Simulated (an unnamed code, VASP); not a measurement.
## Two plane-wave programs on Au

```
CELL_PARAMETERS angstrom
-2.98229 3.39491 1.35194
3.39491 -2.98229 1.35194
1.95465 1.95465 -0.59624
ATOMIC_POSITIONS crystal
Au 0.00753 0.99247 0.00000
Au 0.74247 0.25753 0.50000
```

Alike in both runs: task single point; functional revPBE; k mesh 13 × 13 × 12; occupations fermi-dirac, width 0.1 eV; no spin polarisation.

|  | VASP | unnamed code |
| --- | --- | --- |
| version | VASP 6.6.1 | unnamed code |
| potentials or method | VASP PAW PBE potentials, release 64 (Au) | plane waves (420 eV) with PAW, scalar-relativistic |
| plane-wave cutoff (eV) | 500 | 420 |
| valence electrons in the cell | 22 | 38 |

The unnamed code gave:

* pressure (GPa): 12.3
* traceless stress, the component that is largest in VASP (GPa): -1.19

Problem. Estimate VASP's values.

Solution. Pressure (GPa): 12.0; traceless stress, the component that is largest in VASP (GPa): -1.18.

VASP's potentials were made for PBE, not for revPBE. With one functional, cell and mesh, what is left measures potentials, basis and numerics. VASP's potentials hold 22 valence electrons a cell and the unnamed code's 38, so a difference there can come from the potentials and not from the codes.

Spin-orbit coupling is off throughout.

Time and hardware:

|  | VASP | unnamed code |
| --- | --- | --- |
| wall time | not given | 9 s |
| run on | 1 core | 2 threads |
| processor | virtual AMD Turin | Arm Neoverse V2 |
| launch command | `mpirun -np 1 vasp_std > vasp.out` | not recorded |

Each time is that of a single run on a host shared with other jobs, which can slow it. A run may also have computed things that aren't shown. The unnamed code was a development build.
